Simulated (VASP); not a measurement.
Crystal: BaTiO3.

```xyz
5
Lattice="3.9998 0.0000 0.0000 0.0000 3.9998 0.0000 0.0000 0.0000 4.0180" Properties=species:S:1:pos:R:3 pbc="T T T"
Ba    0.0000    0.0000    0.0000
Ti    1.9999    1.9999    1.9688
O     1.9999    1.9999    0.0763
O     1.9999    0.0000    2.0773
O     0.0000    1.9999    2.0773
```

* Program: VASP 6.6.1
* Task: relaxation of cell and atoms
* Functional: PBE
* Potentials or basis: VASP PAW PBE potentials, release 64 (Ba_sv, Ti_sv, O)
* Cutoff: 600 eV
* k mesh: 8 × 8 × 8
* Occupations: gaussian, width 0.05 eV
* Spin: collinear spin
* Starting moments: [0.0, 1.0, 0.0, 0.0, 0.0] μB

At the start: pressure 4.0 GPa; volume 12.86 Å³/atom.

**Question.** Where does the relaxation end?

**Answer.** Over 18 steps the energy falls by 11.3 meV/atom and the volume is 13.47 Å³/atom (+4.8 %); space group P4mm (No. 99, to 0.1 Å) before and after; moment 0.00 μB per cell.

The path:
| step | energy change (eV) | largest force (eV/Å) | pressure (GPa) | volume (Å³) |
| --- | --- | --- | --- | --- |
| 1 | 0.0000 | 0.2767 | 4.04 | 64.28 |
| 2 | -0.0134 | 0.4542 | -3.15 | 67.34 |
| 3 | -0.0242 | 0.3757 | -0.43 | 66.09 |
| 4 | -0.0337 | 0.2259 | -0.19 | 66.20 |
| 5 | -0.0400 | 0.1169 | 0.41 | 66.37 |
| 6 | -0.0463 | 0.1177 | 0.04 | 66.74 |
| 7 | -0.0505 | 0.1741 | -0.43 | 67.42 |
| 8 | -0.0536 | 0.1304 | 0.31 | 67.08 |
| 9 | -0.0538 | 0.1151 | 0.56 | 66.97 |
| 10 | -0.0557 | 0.1117 | -0.08 | 67.26 |
| 11 | -0.0557 | 0.1286 | -0.19 | 67.31 |
| 12 | -0.0561 | 0.0848 | 0.19 | 67.28 |
| 13 | -0.0563 | 0.0287 | 0.05 | 67.29 |
| 14 | -0.0564 | 0.0135 | 0.01 | 67.33 |
| 15 | -0.0564 | 0.0163 | -0.01 | 67.36 |
| 16 | -0.0564 | 0.0109 | 0.04 | 67.35 |
| 17 | -0.0565 | 0.0096 | 0.11 | 67.35 |
| 18 | -0.0565 | 0.0061 | 0.08 | 67.37 |

Final structure:
```
CELL_PARAMETERS angstrom
3.99578 0.00000 0.00000
0.00000 3.99578 0.00000
0.00000 0.00000 4.21948
ATOMIC_POSITIONS crystal
Ba 0.00000 0.00000 0.99083
Ti 0.50000 0.50000 0.47198
O 0.50000 0.50000 0.04151
O 0.50000 0.00000 0.51934
O 0.00000 0.50000 0.51934
```

Run time: the PBE cell relaxation behind this (5 atoms in its input) took 25 min of wall time on 4 MPI ranks of virtual AMD Turin. Launch command: `mpirun -np 4 vasp_std > vasp.out`. The host was shared, so the time is rough.
